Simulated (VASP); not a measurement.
MgH, 2 atoms in the cell. The structure is cubic, space group Pm-3m (No. 221). Conventional cell: a = 2.896 Å, b = 2.896 Å, c = 2.896 Å, α = 90.00°, β = 90.00°, γ = 90.00°. Mg (site symmetry m-3m) has 8 H at 2.51 Å and 6 Mg at 2.90 Å within 3.3 Å. Within 3.3 Å of H (site symmetry m-3m) lie 8 Mg at 2.51 Å and 6 H at 2.90 Å. The cell was generated, and may not be a known phase.

```yaml
Program: VASP 6.6.1
Task: relaxation of cell and atoms
Functional: PBE
Potentials_or_basis: VASP PAW PBE potentials, release 64 (Mg, H)
Cutoff: 600 eV
k_mesh: 20 × 20 × 20
Occupations: gaussian, width 0.1 eV
Spin: no spin polarisation
Dipole_correction: no
Further_INCAR_settings: ALGO = Normal; EDIFF = 1e-07; IBRION = 2; EDIFFG = -0.01; NSW = 100; ISIF = 3
```

Potentials or basis: VASP PAW PBE potentials, release 64 (Mg, H).

Run with:

```sh
$ cat potpaw_PBE.64/Mg/POTCAR potpaw_PBE.64/H/POTCAR > POTCAR
$ mpirun -np 1 vasp_std > vasp.out
```

Hardware: 1 thread of AMD EPYC 7R13 Processor (Zen 3), on a shared host.

**Question.** How long does it take, and how much memory?

**Answer.** Run time: 35 s on 1 thread of AMD EPYC 7R13 Processor (Zen 3), with other jobs on the host, peak memory 0.16 GiB. Counts: scf iterations 22, k points 286, ion steps 3.
